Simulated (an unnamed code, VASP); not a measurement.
Two plane-wave programs on Cs3TlS2

```
CELL_PARAMETERS angstrom
6.78449 0.00000 0.00000
-3.39225 5.87554 0.00000
0.00000 0.00000 6.90210
ATOMIC_POSITIONS crystal
Cs 0.33333 0.66667 0.00000
Cs 0.66667 0.33333 0.00000
Cs 0.00000 0.00000 0.50000
Tl 0.00000 0.00000 0.00000
S 0.33333 0.66667 0.50000
S 0.66667 0.33333 0.50000
```

Alike in both runs: functional PBE; k mesh 3 × 3 × 4; occupations gaussian, width 0.1 eV; no spin polarisation.

The unnamed code relaxed the structure, and its values are those at the end. VASP's run is a single point on that final structure, the one shown.

|  | VASP | unnamed code |
| --- | --- | --- |
| version | VASP 6.6.1 | unnamed code |
| potentials or method | VASP PAW PBE potentials, release 64 (Cs_sv, Tl_d, S) | scalar-relativistic, plane waves, PAW |
| plane-wave cutoff (eV) | 520 | 420 |
| valence electrons in the cell | 52 | 52 |

|  | VASP | unnamed code | unnamed code less VASP |
| --- | --- | --- | --- |
| gap on the k mesh at the Fermi level (eV) | none | none | - |
| pressure (GPa) | 0.1 | 0.1 | -0.02 |

A gap of «none» marks a metal or a gap that the smearing closes. The functional is the same, so the differences come from potentials, cutoffs and numerics.

Spin-orbit coupling is off throughout.

Run times:

- unnamed code: 13 s of wall time on 1 thread of an AMD EPYC 9R14 (Zen 4), started by `dft run input.yaml --threads 1 --pin off --max-ram 2560MiB --backend cpu --events-out ev --progress --plain --runs-dir out`.

Each run was timed once on a host shared with other jobs, which can slow it. The unnamed code's time covers its whole relaxation, of 5 steps. The unnamed code was a development build.
